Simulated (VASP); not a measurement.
Write the native input for VASP 6.6.1 that does the following.

- Task: single point
- Functional: PBE
- Potentials or basis: VASP PAW PBE potentials, release 64 (Ba_sv, Al)
- Cutoff: 500 eV
- k mesh: 10 × 10 × 10
- Occupations: gaussian, width 0.1 eV
- Spin: no spin polarisation
- Dipole correction: no
- Further INCAR settings: ALGO = Normal; EDIFF = 1e-06; NBANDS = 18

The structure of Ba2Al lies in POSCAR:

```
Ba2Al
1.0
    0.0000000000      4.1597649495      4.1597649495
    4.1597649495      0.0000000000      4.1597649495
    4.1597649495      4.1597649495      0.0000000000
Ba Al
2 1
Direct
    0.2500000000      0.2500000000      0.2500000000
    0.7500000000      0.7500000000      0.7500000000
    0.0000000000      0.0000000000      0.0000000000
```

The input as run:

INCAR

```
ALGO = Normal
EDIFF = 1E-6
ENCUT = 500
GGA = PE
GGA_COMPAT = False
ISIF = 2
ISMEAR = 0
LASPH = True
LCHARG = True
LELF = True
LREAL = False
LVHAR = True
LWAVE = False
NBANDS = 18
NELM = 120
PREC = Accurate
SIGMA = 0.1
```

KPOINTS

```
k-points
0
Gamma
  10 10 10
```

Potentials or basis: VASP PAW PBE potentials, release 64 (Ba_sv, Al).

Command:

```console
$ cat potpaw_PBE.64/Ba_sv/POTCAR potpaw_PBE.64/Al/POTCAR > POTCAR
$ mpirun -np 1 vasp_std > vasp.out
```

Results of the run:

* Pressure: 0.2 GPa
* Band gap on the k mesh: zero (an odd number of electrons rules out a gap without spin polarisation)

Caveat: spin-orbit coupling is left out, which moves the levels of the heavy elements.

Run time: 91 s on 1 thread of Intel Xeon 8481C (shared host), peak memory 0.37 GiB.
